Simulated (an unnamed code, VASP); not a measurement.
MgC2 in VASP and in the unnamed code

File INCAR:

```
PREC = Accurate
ENCUT = 600
EDIFF = 1E-7
ISMEAR = 0
SIGMA = 0.1
LREAL = F
LASPH = T
NELM = 120
ALGO = Normal
ISIF = 3
LWAVE = F
LCHARG = F
GGA = PE
IBRION = 2
NSW = 90
EDIFFG = -0.04
GGA_COMPAT = F
NELMIN = 4
```

KPOINTS

```
regular mesh
0
Gamma
  6 6 6
```

File POSCAR:

```
MgC2
1.0
    4.1399883800      0.0000000000      0.0000000000
   -2.0699941900      3.5853351100      0.0000000000
    0.0000000000      0.0000000000      2.8869137300
Mg C
1 2
Direct
    0.0000000000      0.0000000000      0.0000000000
    0.6666666700      0.3333333300      0.5182460000
    0.3333333300      0.6666666700      0.4817540000
```

Input for the unnamed code:

```yaml
crystal:
  lattice:
    - [4.13998838, 0.0, 0.0]
    - [-2.06999419, 3.58533511, 0.0]
    - [0.0, 0.0, 2.88691373]
  atoms:
    - { symbol: Mg, position: [0.0, 0.0, 0.0] }
    - { symbol: C, position: [0.66666667, 0.33333333, 0.518246] }
    - { symbol: C, position: [0.33333333, 0.66666667, 0.481754] }
basis:
  ecutwfc: 420
kpoints:
  mp_grid: { grid: [6, 6, 6] }
hamiltonian:
  xc: pbe
scf:
  occupations: { method: gaussian, width: 0.1 }
  lower_state_search: "off"
output:
  forces: true
  stress: true
  eigenvalues: true
relax:
  adjacent_minimum: "off"
  f_tol: 0.04
  max_steps: 70
  cell: { stress_tol: 0.4 }
```

Alike in both runs: task relaxation of cell and atoms; functional PBE; k mesh 6 × 6 × 6; occupations gaussian, width 0.1 eV; no spin polarisation.

```csv
,VASP,unnamed code
version,VASP 6.6.1,unnamed code
potentials or method,"VASP PAW PBE potentials, release 64 (Mg, C)","scalar-relativistic, plane waves, PAW"
plane-wave cutoff (eV),600,420
valence electrons in the cell,10,18
```

```csv
,VASP,unnamed code,unnamed code less VASP
"gap on the k mesh at the Fermi level, each at its own relaxed structure (eV)",0.47,0.39,-0.078
relaxed volume (Å³/atom),8.26,8.38,+0.115
relaxed length of the cell vector where the two differ most in proportion (Å),4.053,4.133,+0.0802
```

VASP's potentials hold 10 valence electrons a cell and the unnamed code's 18, so a difference there can come from the potentials and not from the codes.

Noted on VASP's run: the volume moved by over 15 %.

Time and hardware:

- unnamed code: 21 s of wall time on 1 thread of an Arm Neoverse V2, started by `dft run input.yaml --threads 1 --pin off --max-ram 2048MiB --backend cpu --events-out ev --progress --plain --runs-dir out`.

Each run was timed once on a shared host, so it is rough. The unnamed code's time covers its whole relaxation, of 22 steps. The unnamed code was a development build. These times show the scale of the cost.
